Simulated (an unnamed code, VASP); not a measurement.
# YbI3: VASP beside the unnamed code

Contents of INCAR:

```
SYSTEM = YbI3
  ALGO = Normal
  EDIFF = 1E-6
  ENCUT = 520
  GGA = PE
  ISIF = 2
  ISMEAR = 0
  LASPH = .TRUE.
  LCHARG = .FALSE.
  LREAL = .FALSE.
  LWAVE = .FALSE.
  NBANDS = 30
  NELM = 60
  PREC = Accurate
  SIGMA = 0.05
```

The input KPOINTS:

```
k-points
0
G
  8 8 8
  0 0 0
```

File POSCAR:

```
YbI3
1.0
    0.0000000000      4.1020879136      4.1020879136
    4.1020879136      0.0000000000      4.1020879136
    4.1020879136      4.1020879136      0.0000000000
Yb I
1 3
Direct
    0.0000000000      0.0000000000      0.0000000000
    0.5000000000      0.5000000000      0.5000000000
    0.2500000000      0.2500000000      0.2500000000
    0.7500000000      0.7500000000      0.7500000000
```

Input for the unnamed code:

```yaml
crystal:
  lattice:
    - [0.0, 4.1020879136, 4.1020879136]
    - [4.1020879136, 0.0, 4.1020879136]
    - [4.1020879136, 4.1020879136, 0.0]
  atoms:
    - { symbol: Yb, position: [0.0, 0.0, 0.0] }
    - { symbol: I, position: [0.5, 0.5, 0.5] }
    - { symbol: I, position: [0.25, 0.25, 0.25] }
    - { symbol: I, position: [0.75, 0.75, 0.75] }
basis:
  ecutwfc: 420
  ecutrho_ratio: 4
kpoints:
  mp_grid: { grid: [8, 8, 8] }
hamiltonian:
  xc: pbe
scf:
  occupations: { method: gaussian, width: 0.05 }
output:
  forces: true
  stress: true
  eigenvalues: true
```

Alike in both runs: task single point; functional PBE; k mesh 8 × 8 × 8; occupations gaussian, width 0.05 eV; no spin polarisation.

|  | VASP | unnamed code |
| --- | --- | --- |
| version | VASP 6.6.1 | unnamed code |
| potentials or method | VASP PAW PBE potentials, release 64 (Yb, I) | scalar-relativistic, plane waves, PAW |
| plane-wave cutoff (eV) | 520 | 420 |
| valence electrons in the cell | 45 | 75 |

VASP gave:

- gap on the k mesh at the Fermi level (eV): none
- pressure (GPa): 0.1

Problem. What did the unnamed code give for the same quantities?

Solution. gap on the k mesh at the Fermi level (eV): none; pressure (GPa): 0.0.

A gap of «none» marks a metal or a gap that the smearing closes. VASP's potentials hold 45 valence electrons a cell and the unnamed code's 75, so a difference there can come from the potentials and not from the codes.

Neither program's run includes spin-orbit coupling.

Run times:

- unnamed code: 5.3 s of wall time on 2 threads of an Arm Neoverse V2, started by `dft run input.yaml --threads 2 --pin off --max-ram 2662MiB --backend cpu --events-out ev --progress --plain --runs-dir out`.

Each time is that of a single run on a host shared with other jobs, which can slow it. A time includes anything else that the run computed. The unnamed code was a development build. These times show the scale of the cost.
